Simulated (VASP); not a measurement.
# PtI2Cl6 (Fm-3m) in VASP: single point with PBE

Aim: the single point of PtI2Cl6 with PBE.

Program: VASP 6.6.1. These are calculated values, not measurements. Logs are shortened: lines on timing, memory, paths and dates and some standing lists are left out, and cuts for length are marked.

### 1 The cell of the first run

The structure is cubic, space group Fm-3m (No. 225). Conventional cell: a = 10.175 Å, b = 10.175 Å, c = 10.175 Å, α = 90.00°, β = 90.00°, γ = 90.00°. Within 3.1 Å of Pt (site symmetry m-3m) lie 6 Cl at 2.34 Å. Within 4.7 Å of I (site symmetry -43m) lie 12 Cl at 3.60 Å and 4 Pt at 4.41 Å. Cl (site symmetry 4mm) has 1 Pt at 2.34 Å within 3.1 Å.

### 2 Single point, PBE

INCAR reads:

```
SYSTEM = PtI2Cl6
ALGO = Normal
EDIFF = 1E-6
ENCUT = 500
GGA = PE
GGA_COMPAT = .False.
ISIF = 2
ISMEAR = -1
LASPH = .True.
LCHARG = .False.
LREAL = .False.
LWAVE = .False.
NBANDS = 43
NELM = 120
PREC = Accurate
SIGMA = 0.1
```

KPOINTS reads:

```
k-points
0
Gamma
  6 6 6
  0 0 0
```

POSCAR reads:

```
PtI2Cl6
1.0
    0.0000000000      5.0877250000      5.0877250000
    5.0877250000      0.0000000000      5.0877250000
    5.0877250000      5.0877250000      0.0000000000
Pt I Cl
1 2 6
Direct
    0.0000000000      0.0000000000      0.0000000000
    0.2500000000      0.2500000000      0.2500000000
    0.7500000000      0.7500000000      0.7500000000
    0.7700000000      0.2300000000      0.2300000000
    0.2300000000      0.7700000000      0.2300000000
    0.2300000000      0.7700000000      0.7700000000
    0.7700000000      0.2300000000      0.7700000000
    0.2300000000      0.2300000000      0.7700000000
    0.7700000000      0.7700000000      0.2300000000
```

Potentials or basis: VASP PAW PBE potentials, release 64 (Pt, I, Cl).

On the command line:

```sh
$ cat potpaw_PBE.64/Pt/POTCAR potpaw_PBE.64/I/POTCAR potpaw_PBE.64/Cl/POTCAR > POTCAR
$ mpirun -np 1 vasp_std > vasp.out
```

OUTCAR:

```text
SYSTEM = PtI2Cl6
   EDIFF = 1E-6
   ENCUT = 500
   GGA = PE
   ISIF = 2
   ISMEAR = -1
   LASPH = .True.
   LREAL = .False.
   NELM = 120
   PREC = Accurate

 ion  position               nearest neighbor table
   1  0.000  0.000  0.000-   4 2.34   5 2.34   6 2.34   7 2.34   8 2.34   9 2.34
   2  0.250  0.250  0.250-
   3  0.750  0.750  0.750-
   4  0.770  0.230  0.230-   1 2.34
   5  0.230  0.770  0.230-   1 2.34
   6  0.230  0.770  0.770-   1 2.34
   7  0.770  0.230  0.770-   1 2.34
   8  0.230  0.230  0.770-   1 2.34
   9  0.770  0.770  0.230-   1 2.34

  LATTYP: Found a face centered cubic cell.
 ALAT       =    10.1754500000

  Lattice vectors:

 A1 = (   0.0000000000,   5.0877250000,   5.0877250000)
 A2 = (   5.0877250000,   0.0000000000,   5.0877250000)
 A3 = (   5.0877250000,   5.0877250000,   0.0000000000)

Analysis of symmetry for initial positions (statically):
=====================================================================
 Subroutine PRICEL returns:
 Original cell was already a primitive cell.

 Routine SETGRP: Setting up the symmetry group for a
 face centered cubic supercell.

 Subroutine GETGRP returns: Found 48 space group operations
 (whereof 48 operations were pure point group operations)
 out of a pool of 48 trial point group operations.

The static configuration has the point symmetry O_h .

Analysis of symmetry for dynamics (positions and initial velocities):
=====================================================================
 Subroutine PRICEL returns:
 Original cell was already a primitive cell.

 Routine SETGRP: Setting up the symmetry group for a
 face centered cubic supercell.

 Subroutine GETGRP returns: Found 48 space group operations
 (whereof 48 operations were pure point group operations)
 out of a pool of 48 trial point group operations.

The dynamic configuration has the point symmetry O_h .

 Subroutine INISYM returns: Found 48 space group operations
 (whereof 48 operations are pure point group operations),
 and found     1 'primitive' translations

----------------------------------------------------------------------------------------

                                     Primitive cell

  volume of cell :     263.3910

  direct lattice vectors                    reciprocal lattice vectors
     0.000000000  5.087725000  5.087725000    -0.098275752  0.098275752  0.098275752
     5.087725000  0.000000000  5.087725000     0.098275752 -0.098275752  0.098275752
     5.087725000  5.087725000  0.000000000     0.098275752  0.098275752 -0.098275752

  length of vectors
     7.195129697  7.195129697  7.195129697     0.170218595  0.170218595  0.170218595

  position of ions in fractional coordinates (direct lattice)
     0.000000000  0.000000000  0.000000000
     0.250000000  0.250000000  0.250000000
     0.750000000  0.750000000  0.750000000
     0.770000000  0.230000000  0.230000000
     0.230000000  0.770000000  0.230000000
     0.230000000  0.770000000  0.770000000
     0.770000000  0.230000000  0.770000000
     0.230000000  0.230000000  0.770000000
     0.770000000  0.770000000  0.230000000

  ion indices of the primitive-cell ions
   primitive index   ion index
                 1           1
                 2           2
                 3           3
                 4           4
                 5           5
                 6           6
                 7           7
                 8           8
                 9           9

----------------------------------------------------------------------------------------

 KPOINTS: k-points

Automatic generation of k-mesh.
 Grid dimensions read from file:
 generate k-points for:    6    6    6

 Generating k-lattice:

  Cartesian coordinates                     Fractional coordinates (reciprocal lattice)
    -0.016379292  0.016379292  0.016379292     0.166666667  0.000000000  0.000000000
     0.016379292 -0.016379292  0.016379292     0.000000000  0.166666667  0.000000000
     0.016379292  0.016379292 -0.016379292     0.000000000  0.000000000  0.166666667

  Length of vectors
     0.028369766  0.028369766  0.028369766

  Shift w.r.t. Gamma in fractional coordinates (k-lattice)
     0.000000000  0.000000000  0.000000000

 Subroutine IBZKPT returns following result:
 ===========================================

 Found     16 irreducible k-points:

 Following reciprocal coordinates:
            Coordinates               Weight
  0.000000  0.000000  0.000000      1.000000
  0.166667  0.000000  0.000000      8.000000
  0.333333  0.000000  0.000000      8.000000
  0.500000  0.000000  0.000000      4.000000
  0.166667  0.166667  0.000000      6.000000
  0.333333  0.166667  0.000000     24.000000
[... 8 lines left out ...]
 -0.333333  0.333333  0.166667     24.000000
 -0.333333  0.500000  0.166667     12.000000
   k-points           NKPTS =     16   k-points in BZ     NKDIM =     16   number of bands    NBANDS=     43
   number of dos      NEDOS =    301   number of ions     NIONS =      9
   total plane-waves  NPLWV = 157464
   dimension x,y,z NGX =    54 NGY =   54 NGZ =   54
   dimension x,y,z NGXF=   108 NGYF=  108 NGZF=  108
   ions per type =               1   2   6
   NGX,Y,Z   is equivalent  to a cutoff of  12.48, 12.48, 12.48 a.u.
   NGXF,Y,Z  is equivalent  to a cutoff of  24.95, 24.95, 24.95 a.u.
 SYSTEM =  PtI2Cl6
   PREC   = accura    normal or accurate (medium, high low for compatibility)
   ISTART =      0    job   : 0-new  1-cont  2-samecut
   ICHARG =      2    charge: 1-file 2-atom 10-const
   ISPIN  =      1    spin polarized calculation?
   LNONCOLLINEAR =      F non collinear calculations
   LSORBIT =      F    spin-orbit coupling
   LASPH  =      T    aspherical Exc in radial PAW
   ENCUT  =  500.0 eV  36.75 Ry    6.06 a.u.  13.12 13.12 13.12*2*pi/ulx,y,z
   NELM   =    120;   NELMIN=  2; NELMDL= -5     # of ELM steps
   EDIFF  = 0.1E-05   stopping-criterion for ELM
   LREAL  =      F    real-space projection
   EDIFFG = 0.1E-04   stopping-criterion for IOM
   NSW    =      0    number of steps for IOM
   IBRION =     -1    ionic relax: 0-MD 1-quasi-New 2-CG
   NFREE  =      0    steps in history (QN), initial steepest desc. (CG)
   ISIF   =      2    stress and relaxation
   ISYM   =      2    0-nonsym 1-usesym 2-fastsym
   POTIM  = 0.5000    time-step for ionic-motion
   TEBEG  =    0.0;   TEEND  =   0.0 temperature during run
   PSTRESS=    0.0 pullay stress
   NELECT =      66.0000    total number of electrons
   NUPDOWN=      -1.0000    fix difference up-down
   EMIN   =  10.00;   EMAX   =-10.00  energy-range for DOS
   EFERMI =   0.00;   METHOD = LEGACY
   ISMEAR =    -1;   SIGMA  =   0.10  broadening in eV -4-tet -1-fermi 0-gaus
   EFERMI_NEDOS =   21; number of points for ismear=-14 and -15
   IALGO  =     38    algorithm
   IMIX   =      4    mixing-type and parameters
     AMIX     =   0.40;   BMIX     =  1.00
     AMIX_MAG =   1.60;   BMIX_MAG =  1.00
  volume/ion in A,a.u.               =      29.27       197.49
  Fermi-wavevector in a.u.,A,eV,Ry     =   1.032102  1.950390 14.493389  1.065234
  Thomas-Fermi vector in A             =   2.166283
   LORBIT       =      0    0 simple, 1 ext, 2 COOP (PROOUT), +10 PAW based schemes
   GGA     = PE    functional components
   LHFCALC =     F    Hartree Fock is set to
   AEXX    =    0.0000 exact exchange contribution
   IVDW    =     0    specifies the selected vdW correction
   LEPSILON=     F    determine dielectric tensor
   LRPA    =     F    only Hartree local field effects (RPA)
 non-spin polarized calculation
  energy-cutoff  :      500.00
  volume of cell :      263.39
 maximum number of plane-waves:      6735
 NGX is ok and might be reduce to    54

 number of electron      65.9999998 magnetization

 Free energy of the ion-electron system (eV)
  ---------------------------------------------------
  ext. energy  EPLUGINS =         0.00000000
  ---------------------------------------------------
  free energy    TOTEN  =       -20.58517518 eV

  energy without entropy =      -20.14063453  energy(sigma->0) =      -20.36290486

 E-fermi :   1.4853     XC(G=0):  -8.4332

 val. band max:        1.4732164962   @ k =  -0.3333   0.3333   0.0000
 cond. band min:       1.4853941612   @ k =  -0.1667   0.1667   0.0000
 fundamental gap:      0.0121776649
 Fermi energy:         1.4853170179

 k-point     1 :       0.0000    0.0000    0.0000
  band No.  band energies     occupation
      1     -13.6557      2.00000
      2     -12.8139      2.00000
      3     -12.8139      2.00000
      4     -12.7906      2.00000
      5     -12.7906      2.00000
      6     -12.7906      2.00000
[... 35 lines left out ...]
     42       8.7766      0.00000
     43       8.7766      0.00000

 k-point     2 :       0.1667    0.0000    0.0000
  band No.  band energies     occupation
      1     -13.6338      2.00000
      2     -12.8273      2.00000
      3     -12.8273      2.00000
      4     -12.8165      2.00000
      5     -12.7776      2.00000
      6     -12.7776      2.00000
[... 35 lines left out ...]
     42       9.0490      0.00000
     43       9.0507      0.00000

 k-point     3 :       0.3333    0.0000    0.0000
  band No.  band energies     occupation
      1     -13.5851      2.00000
      2     -12.8733      2.00000
      3     -12.8427      2.00000
      4     -12.8427      2.00000
      5     -12.7633      2.00000
      6     -12.7633      2.00000
[... 551 lines left out ...]
      6     -12.7667      2.00000
[... 35 lines left out ...]
     42      10.2495      0.00000
     43      10.2692      0.00000

 k-point    16 :      -0.3333    0.5000    0.1667
  band No.  band energies     occupation
      1     -13.5253      2.00000
      2     -12.9160      2.00000
      3     -12.8308      2.00000
      4     -12.8252      2.00000
      5     -12.8098      2.00000
      6     -12.7760      2.00000
[... 35 lines left out ...]
     42      10.2786      0.00000
     43      10.4881      0.00000

------------------------ aborting loop because EDIFF is reached ----------------------------------------

  FORCE on cell =-STRESS in cart. coord.  units (eV):
  Direction    XX          YY          ZZ          XY          YZ          ZX
  --------------------------------------------------------------------------------------
  -------------------------------------------------------------------------------------
  Total       -1.6397075     -1.6397075     -1.6397075      0.0000000     -0.0000000      0.0000000
  in kB       -9.9741546     -9.9741546     -9.9741546      0.0000000     -0.0000000      0.0000000
  external PRESSURE =      -9.9741546 kB  Pullay stress =       0.0000000 kB

 VOLUME and BASIS-vectors are now :
 -----------------------------------------------------------------------------
  energy-cutoff  :      500.00
  volume of cell :      263.39
      direct lattice vectors                 reciprocal lattice vectors
     0.000000000  5.087725000  5.087725000    -0.098275752  0.098275752  0.098275752
     5.087725000  0.000000000  5.087725000     0.098275752 -0.098275752  0.098275752
     5.087725000  5.087725000  0.000000000     0.098275752  0.098275752 -0.098275752

 POSITION                                       TOTAL-FORCE (eV/Angst)
 -----------------------------------------------------------------------------------
      0.00000      0.00000      0.00000         0.000000      0.000000     -0.000000
      2.54386      2.54386      2.54386         0.000000      0.000000      0.000000
      7.63159      7.63159      7.63159         0.000000      0.000000     -0.000000
      2.34035      5.08772      5.08772        -0.217564      0.000000      0.000000
      5.08772      2.34035      5.08772         0.000000     -0.217564      0.000000
      7.83510      5.08772      5.08772         0.217564      0.000000      0.000000
      5.08772      7.83510      5.08772         0.000000      0.217564      0.000000
      5.08772      5.08772      2.34035         0.000000      0.000000     -0.217564
      5.08772      5.08772      7.83510         0.000000      0.000000      0.217564
 -----------------------------------------------------------------------------------
    total drift:                               -0.000000     -0.000000      0.000000

  FREE ENERGIE OF THE ION-ELECTRON SYSTEM (eV)
  ---------------------------------------------------
  free  energy   TOTEN  =       -20.5851751824 eV

  energy  without entropy=      -20.1406345322  energy(sigma->0) =      -20.36290486
```

It took 3.5 min on 1 thread of Intel Xeon (Emerald Rapids), shared host; peak memory 0.48 GiB.

Results:

* Free energy: -20.5852 eV
* Pressure: -1.0 GPa
* Largest force: 0.218 eV/Å
* Band gap on the k mesh: zero (bands 33 and 34 overlap by 0.57 eV)

Forces in eV/Å, atoms in the order of the input:
```
Pt   0.000  0.000  0.000
I    0.000  0.000  0.000
I    0.000  0.000  0.000
Cl  -0.218  0.000  0.000
Cl   0.000 -0.218  0.000
Cl   0.218  0.000  0.000
Cl   0.000  0.218  0.000
Cl   0.000  0.000 -0.218
Cl   0.000  0.000  0.218
```

Levels at points of the mesh, in eV from the Fermi level:
```tsv
k point	band 29	band 30	band 31	band 32	band 33	band 34	band 35	band 36	band 37	band 38
(0.00, 0.00, 0.00)	-1.05	0.08	0.08	0.08	0.45	0.45	0.45	1.65	1.65	5.03
(0.50, 0.00, 0.00)	-1.23	-0.86	-0.84	0.03	0.03	0.18	0.18	1.43	1.43	6.31
(0.50, 0.50, 0.00)	-1.09	-1.06	-0.90	-0.13	-0.13	-0.08	-0.08	0.95	1.65	6.53
```

Caveat: spin-orbit coupling is left out, which moves the levels of the heavy elements.
